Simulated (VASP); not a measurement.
# AlAs in VASP: single point with PBE

Aim: the single point of AlAs with PBE.

All numbers are computed with VASP 6.6.1; they aren't measurements. Logs are shortened: lines on timing, memory, paths and dates and some standing lists are left out, and cuts for length are marked.

## (1) The cell of the first run

The cell holds a slab with vacuum, 8 atoms: a = 4.050 Å, b = 5.728 Å, c = 24.151 Å, α = 90.00°, β = 90.00°, γ = 90.00°.

## (2) Single point, PBE

Contents of INCAR:

```
SYSTEM = AlAs
  ALGO = Normal
  DIPOL = 0.5 0.5 0.369
  EDIFF = 1E-6
  ENCUT = 400
  GGA = PE
  GGA_COMPAT = .FALSE.
  IDIPOL = 3
  ISIF = 2
  ISMEAR = 0
  LASPH = .TRUE.
  LCHARG = .TRUE.
  LDIPOL = .TRUE.
  LELF = .TRUE.
  LREAL = .FALSE.
  LVACPOTAV = .TRUE.
  LVHAR = .TRUE.
  LWAVE = .FALSE.
  NBANDS = 26
  NELM = 120
  NELMDL = -8
  PREC = Accurate
  SIGMA = 0.05
```

Contents of KPOINTS:

```
k-points
0
G
  8 6 1
  0 0 0
```

Contents of POSCAR:

```
AlAs
1.0
    4.0501042477      0.0000000000      0.0000000000
    0.0000000000      5.7277123806      0.0000000000
    0.0000000000      0.0000000000     24.1507467396
Al As
4 4
Direct
    0.0000000000      0.0717800024      0.2621992297
    0.5000000000      0.4893641002      0.3225871837
    0.0000000000     -0.0005485980      0.4077912397
    0.5000000000      0.4626172778      0.5001688609
    0.5000000000      0.2759248074      0.2331183597
    0.0000000000      0.7400593055      0.3254864478
    0.5000000000      0.2490035350      0.4097905741
    0.0000000000      0.7447422022      0.4910645266
```

Potentials or basis: VASP PAW PBE potentials, release 64 (Al, As).

On the command line:

```bash
$ cat potpaw_PBE.64/Al/POTCAR potpaw_PBE.64/As/POTCAR > POTCAR
$ mpirun -np 1 vasp_std > vasp.out
```

OUTCAR:

```text
SYSTEM = AlAs
   EDIFF = 1E-6
   ENCUT = 400
   GGA = PE
   ISIF = 2
   ISMEAR = 0
   LASPH = .TRUE.
   LREAL = .FALSE.
   NELM = 120
   NELMDL = -8
   PREC = Accurate

 ion  position               nearest neighbor table
   1  0.000  0.072  0.262-   6 2.44   5 2.44   5 2.44
   2  0.500  0.489  0.323-   5 2.48   6 2.48   6 2.48   7 2.52
   3  0.000  0.999  0.408-   7 2.48   7 2.48   6 2.48   8 2.48
   4  0.500  0.463  0.500-   7 2.50   8 2.60   8 2.60
   5  0.500  0.276  0.233-   1 2.44   1 2.44   2 2.48
   6  0.000  0.740  0.325-   1 2.44   3 2.48   2 2.48   2 2.48
   7  0.500  0.249  0.410-   3 2.48   3 2.48   4 2.50   2 2.52
   8  0.000  0.745  0.491-   3 2.48   4 2.60   4 2.60

  LATTYP: Found a simple orthorhombic cell.
 ALAT       =     4.0501042477
 B/A-ratio  =     1.4142135684
 C/A-ratio  =     5.9629938546

  Lattice vectors:

 A1 = (   4.0501042477,   0.0000000000,   0.0000000000)
 A2 = (   0.0000000000,   5.7277123806,   0.0000000000)
 A3 = (   0.0000000000,   0.0000000000,  24.1507467396)

Analysis of symmetry for initial positions (statically):
=====================================================================
 Subroutine PRICEL returns:
 Original cell was already a primitive cell.

 Routine SETGRP: Setting up the symmetry group for a
 simple orthorhombic supercell.

 Subroutine GETGRP returns: Found  2 space group operations
 (whereof  2 operations were pure point group operations)
 out of a pool of  8 trial point group operations.

The static configuration has the point symmetry C_1h.

Analysis of symmetry for dynamics (positions and initial velocities):
=====================================================================
 Subroutine PRICEL returns:
 Original cell was already a primitive cell.

 Routine SETGRP: Setting up the symmetry group for a
 simple orthorhombic supercell.

 Subroutine GETGRP returns: Found  2 space group operations
 (whereof  2 operations were pure point group operations)
 out of a pool of  8 trial point group operations.

The dynamic configuration has the point symmetry C_1h.

 Subroutine INISYM returns: Found  2 space group operations
 (whereof  2 operations are pure point group operations),
 and found     1 'primitive' translations

----------------------------------------------------------------------------------------

                                     Primitive cell

  volume of cell :     560.2450

  direct lattice vectors                    reciprocal lattice vectors
     4.050104248  0.000000000  0.000000000     0.246907225  0.000000000  0.000000000
     0.000000000  5.727712381  0.000000000     0.000000000  0.174589772  0.000000000
     0.000000000  0.000000000 24.150746740     0.000000000  0.000000000  0.041406587

  length of vectors
     4.050104248  5.727712381 24.150746740     0.246907225  0.174589772  0.041406587

  position of ions in fractional coordinates (direct lattice)
     0.000000000  0.071780002  0.262199230
     0.500000000  0.489364100  0.322587184
     0.000000000  0.999451402  0.407791240
     0.500000000  0.462617278  0.500168861
     0.500000000  0.275924807  0.233118360
     0.000000000  0.740059305  0.325486448
     0.500000000  0.249003535  0.409790574
     0.000000000  0.744742202  0.491064527

  ion indices of the primitive-cell ions
   primitive index   ion index
                 1           1
                 2           2
                 3           3
                 4           4
                 5           5
                 6           6
                 7           7
                 8           8

----------------------------------------------------------------------------------------

 KPOINTS: k-points

Automatic generation of k-mesh.
 Grid dimensions read from file:
 generate k-points for:    8    6    1

 Generating k-lattice:

  Cartesian coordinates                     Fractional coordinates (reciprocal lattice)
     0.030863403  0.000000000  0.000000000     0.125000000  0.000000000  0.000000000
     0.000000000  0.029098295  0.000000000     0.000000000  0.166666667  0.000000000
     0.000000000  0.000000000  0.041406587     0.000000000  0.000000000  1.000000000

  Length of vectors
     0.030863403  0.029098295  0.041406587

  Shift w.r.t. Gamma in fractional coordinates (k-lattice)
     0.000000000  0.000000000  0.000000000

 Subroutine IBZKPT returns following result:
 ===========================================

 Found     20 irreducible k-points:

 Following reciprocal coordinates:
            Coordinates               Weight
  0.000000  0.000000  0.000000      1.000000
  0.125000  0.000000  0.000000      2.000000
  0.250000  0.000000  0.000000      2.000000
  0.375000  0.000000  0.000000      2.000000
  0.500000  0.000000  0.000000      1.000000
  0.000000  0.166667  0.000000      2.000000
[... 12 lines left out ...]
  0.375000  0.500000  0.000000      2.000000
  0.500000  0.500000  0.000000      1.000000
   k-points           NKPTS =     20   k-points in BZ     NKDIM =     20   number of bands    NBANDS=     26
   number of dos      NEDOS =    301   number of ions     NIONS =      8
   total plane-waves  NPLWV = 179200
   dimension x,y,z NGX =    28 NGY =   40 NGZ =  160
   dimension x,y,z NGXF=    56 NGYF=   80 NGZF=  320
   ions per type =               4   4
   NGX,Y,Z   is equivalent  to a cutoff of  11.49, 11.61, 11.01 a.u.
   NGXF,Y,Z  is equivalent  to a cutoff of  22.99, 23.22, 22.03 a.u.
 SYSTEM =  AlAs
   PREC   = accura    normal or accurate (medium, high low for compatibility)
   ISTART =      0    job   : 0-new  1-cont  2-samecut
   ICHARG =      2    charge: 1-file 2-atom 10-const
   ISPIN  =      1    spin polarized calculation?
   LNONCOLLINEAR =      F non collinear calculations
   LSORBIT =      F    spin-orbit coupling
   LASPH  =      T    aspherical Exc in radial PAW
   ENCUT  =  400.0 eV  29.40 Ry    5.42 a.u.   6.60  9.34 39.38*2*pi/ulx,y,z
   NELM   =    120;   NELMIN=  2; NELMDL= -8     # of ELM steps
   EDIFF  = 0.1E-05   stopping-criterion for ELM
   LREAL  =      F    real-space projection
   EDIFFG = 0.1E-04   stopping-criterion for IOM
   NSW    =      0    number of steps for IOM
   IBRION =     -1    ionic relax: 0-MD 1-quasi-New 2-CG
   NFREE  =      0    steps in history (QN), initial steepest desc. (CG)
   ISIF   =      2    stress and relaxation
   ISYM   =      2    0-nonsym 1-usesym 2-fastsym
   POTIM  = 0.5000    time-step for ionic-motion
   TEBEG  =    0.0;   TEEND  =   0.0 temperature during run
   PSTRESS=    0.0 pullay stress
   NELECT =      32.0000    total number of electrons
   NUPDOWN=      -1.0000    fix difference up-down
   EMIN   =  10.00;   EMAX   =-10.00  energy-range for DOS
   EFERMI =   0.00;   METHOD = LEGACY
   ISMEAR =     0;   SIGMA  =   0.05  broadening in eV -4-tet -1-fermi 0-gaus
   EFERMI_NEDOS =   21; number of points for ismear=-14 and -15
   IALGO  =     38    algorithm
   IMIX   =      4    mixing-type and parameters
     AMIX     =   0.40;   BMIX     =  1.00
     AMIX_MAG =   1.60;   BMIX_MAG =  1.00
  volume/ion in A,a.u.               =      70.03       472.59
  Fermi-wavevector in a.u.,A,eV,Ry     =   0.630472  1.191418  5.408239  0.397494
  Thomas-Fermi vector in A             =   1.693116
   LORBIT       =      0    0 simple, 1 ext, 2 COOP (PROOUT), +10 PAW based schemes
   GGA     = PE    functional components
   LHFCALC =     F    Hartree Fock is set to
   AEXX    =    0.0000 exact exchange contribution
   IVDW    =     0    specifies the selected vdW correction
   LEPSILON=     F    determine dielectric tensor
   LRPA    =     F    only Hartree local field effects (RPA)
 non-spin polarized calculation
 Gauss-broadening in eV      SIGMA  =   0.05
  energy-cutoff  :      400.00
  volume of cell :      560.24
 maximum number of plane-waves:     10237
 NGX is ok and might be reduce to    28
   NGX = 13   NGY = 19   NGZ = 79

 number of electron      32.0000004 magnetization

 dipolmoment           0.000000      0.000000     -0.036411 electrons x Angstroem

 Free energy of the ion-electron system (eV)
  ---------------------------------------------------
  ext. energy  EPLUGINS =         0.00000000
  ---------------------------------------------------
  free energy    TOTEN  =       -34.17060530 eV

  energy without entropy =      -34.17060530  energy(sigma->0) =      -34.17060530

 E-fermi :  -1.6488     XC(G=0):  -3.6458

 val. band max:       -1.8334974243   @ k =   0.0000   0.0000   0.0000
 cond. band min:      -1.4589858667   @ k =   0.5000   0.5000   0.0000
 fundamental gap:      0.3745115575
 Fermi energy:        -1.6488239278

 k-point     1 :       0.0000    0.0000    0.0000
  band No.  band energies     occupation
      1     -13.5362      2.00000
      2     -12.6716      2.00000
      3     -11.9961      2.00000
      4     -11.5456      2.00000
      5      -7.2316      2.00000
      6      -6.5069      2.00000
[... 18 lines left out ...]
     25       2.3771      0.00000
     26       2.6580      0.00000

 k-point     2 :       0.1250    0.0000    0.0000
  band No.  band energies     occupation
      1     -13.4411      2.00000
      2     -12.5919      2.00000
      3     -11.9568      2.00000
      4     -11.5039      2.00000
      5      -7.1782      2.00000
      6      -6.5224      2.00000
[... 18 lines left out ...]
     25       2.5425      0.00000
     26       2.6229      0.00000

 k-point     3 :       0.2500    0.0000    0.0000
  band No.  band energies     occupation
      1     -13.1707      2.00000
      2     -12.3830      2.00000
      3     -11.8833      2.00000
      4     -11.4044      2.00000
      5      -7.0872      2.00000
      6      -6.6591      2.00000
[... 456 lines left out ...]
 k-point    19 :       0.3750    0.5000    0.0000
  band No.  band energies     occupation
      1     -12.4207      2.00000
      2     -12.4070      2.00000
      3     -11.8799      2.00000
      4     -11.3383      2.00000
      5      -7.4060      2.00000
      6      -6.9639      2.00000
[... 18 lines left out ...]
     25       2.9654      0.00000
     26       3.3298      0.00000

 k-point    20 :       0.5000    0.5000    0.0000
  band No.  band energies     occupation
      1     -12.3245      2.00000
      2     -12.2993      2.00000
      3     -11.7665      2.00000
      4     -11.2403      2.00000
      5      -7.6627      2.00000
      6      -7.1737      2.00000
[... 18 lines left out ...]
     25       2.5894      0.00000
     26       3.1640      0.00000

------------------------ aborting loop because EDIFF is reached ----------------------------------------

  FORCE on cell =-STRESS in cart. coord.  units (eV):
  Direction    XX          YY          ZZ          XY          YZ          ZX
  --------------------------------------------------------------------------------------
  -------------------------------------------------------------------------------------
  Total       -2.6651451     -3.4071825     -0.1640374      0.0000000      1.9166602      0.0000000
  in kB       -7.6217284     -9.7437920     -0.4691110      0.0000000      5.4812263      0.0000000
  external PRESSURE =      -5.9448771 kB  Pullay stress =       0.0000000 kB

 VOLUME and BASIS-vectors are now :
 -----------------------------------------------------------------------------
  energy-cutoff  :      400.00
  volume of cell :      560.24
      direct lattice vectors                 reciprocal lattice vectors
     4.050104248  0.000000000  0.000000000     0.246907225  0.000000000  0.000000000
     0.000000000  5.727712381  0.000000000     0.000000000  0.174589772  0.000000000
     0.000000000  0.000000000 24.150746740     0.000000000  0.000000000  0.041406587

 POSITION                                       TOTAL-FORCE (eV/Angst)
 -----------------------------------------------------------------------------------
      0.00000      0.41114      6.33231         0.000000     -0.160869     -0.001714
      2.02505      2.80294      7.79072         0.000000      0.243685     -0.157974
      0.00000      5.72457      9.84846         0.000000     -0.460519      0.003326
      2.02505      2.64974     12.07945         0.000000      1.788682     -1.566767
      2.02505      1.58042      5.62998         0.000000      0.037451      0.048473
      0.00000      4.23885      7.86074         0.000000     -0.020200     -0.140973
      2.02505      1.42622      9.89675         0.000000     -0.434323      0.358474
      0.00000      4.26567     11.85958         0.000000     -0.993907      1.457154
 -----------------------------------------------------------------------------------
    total drift:                               -0.000000     -0.000094      0.000055

  FREE ENERGIE OF THE ION-ELECTRON SYSTEM (eV)
  ---------------------------------------------------
  free  energy   TOTEN  =       -34.1706053037 eV

  energy  without entropy=      -34.1706053023  energy(sigma->0) =      -34.17060530

 vacuum level on the upper side and lower side of the slab         2.753         3.037
```

Run time: 5.2 min. Hardware: 1 thread of Intel Xeon 8481C, shared host; peak memory 0.51 GiB.

What came out:

- Free energy: -34.1706 eV
- Largest force: 2.378 eV/Å
- Band gap on the k mesh: 0.37 eV

Forces on the atoms (eV/Å):
```
Al   0.000 -0.161 -0.002
Al   0.000  0.244 -0.158
Al   0.000 -0.461  0.003
Al   0.000  1.789 -1.567
As   0.000  0.037  0.048
As   0.000 -0.020 -0.141
As   0.000 -0.434  0.358
As   0.000 -0.994  1.457
```

Caveat: semilocal functionals underestimate gaps, and a narrow one can read as zero.
